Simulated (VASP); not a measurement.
Here is a VASP 6.6.1 calculation.

The input INCAR:

```
SYSTEM = BaTiO3
PREC = Accurate
ENCUT = 600
EDIFF = 1E-6
ISMEAR = 0
SIGMA = 0.02
LREAL = .False.
LASPH = .True.
NELM = 120
ALGO = Normal
ISIF = 2
LWAVE = .False.
LCHARG = .False.
GGA = PE
NBANDS = 28
GGA_COMPAT = .False.
```

KPOINTS

```
Automatic mesh
0
Gamma
  10 10 10
  0 0 0
```

POSCAR

```
BaTiO3
1.0
    4.0192446354      0.0000000000      0.0000000000
    0.0000000000      4.0192446354      0.0000000000
    0.0000000000      0.0000000000      4.0192446354
Ba Ti O
1 1 3
Direct
    0.5000000000      0.5000000000      0.5000000000
    0.0000000000      0.0000000000      0.0000000000
    0.5000000000      0.0000000000      0.0000000000
    0.0000000000      0.5000000000      0.0000000000
    0.0000000000      0.0000000000      0.5000000000
```

Potentials or basis: VASP PAW PBE potentials, release 64 (Ba_sv, Ti_sv, O).

Run with:

```console
$ cat potpaw_PBE.64/Ba_sv/POTCAR potpaw_PBE.64/Ti_sv/POTCAR potpaw_PBE.64/O/POTCAR > POTCAR
$ mpirun -np 1 vasp_std > vasp.out
```

Question: Predict the band gap on the k mesh.

Answer: 1.72 eV (least direct gap 1.88 eV).

Question: Estimate the pressure.

Answer: 1.6 GPa.

Caveat: spin-orbit coupling is left out, which moves the levels of the heavy elements. PBE gaps usually lie below the measured ones, often by a third to a half.

Cost: the PBE single point behind this (5 atoms in its input) took 78 s on one MPI rank of Intel Xeon (Emerald Rapids). The host was shared with other jobs, which can slow a run.
